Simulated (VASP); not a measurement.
Pt, 1 atom in the cell. The structure is cubic, space group Fm-3m (No. 225). The conventional cell has a = 3.933 Å, b = 3.933 Å, c = 3.933 Å, α = 90.00°, β = 90.00°, γ = 90.00°. Within 3.7 Å of Pt (site symmetry m-3m) lie 12 Pt at 2.78 Å. 

| Quantity | Value |
| --- | --- |
| Program | VASP 6.6.1 |
| Task | single point |
| Functional | PBE |
| Dispersion | D4 |
| Potentials or basis | VASP PAW PBE potentials, release 64 (Pt) |
| Cutoff | 500 eV |
| k mesh | 18 × 18 × 18 |
| Occupations | gaussian, width 0.1 eV |
| Spin | no spin polarisation |
| Dipole correction | no |
| Further INCAR settings | ALGO = Normal; EDIFF = 1e-06; NBANDS = 11 |

Potentials or basis: VASP PAW PBE potentials, release 64 (Pt).

The run is started by

```bash
$ cat potpaw_PBE.64/Pt/POTCAR > POTCAR
$ mpirun -np 1 vasp_std > vasp.out
```

Hardware: 1 thread of Intel(R) Xeon(R) Processor (Emerald Rapids), on a shared host.

**Question.** How long does it take, and how much memory?

**Answer.** Wall time 23 s on 1 thread of Intel(R) Xeon(R) Processor (Emerald Rapids), on a shared host, peak memory 0.15 GiB. Counts: scf iterations 11, k points 195.
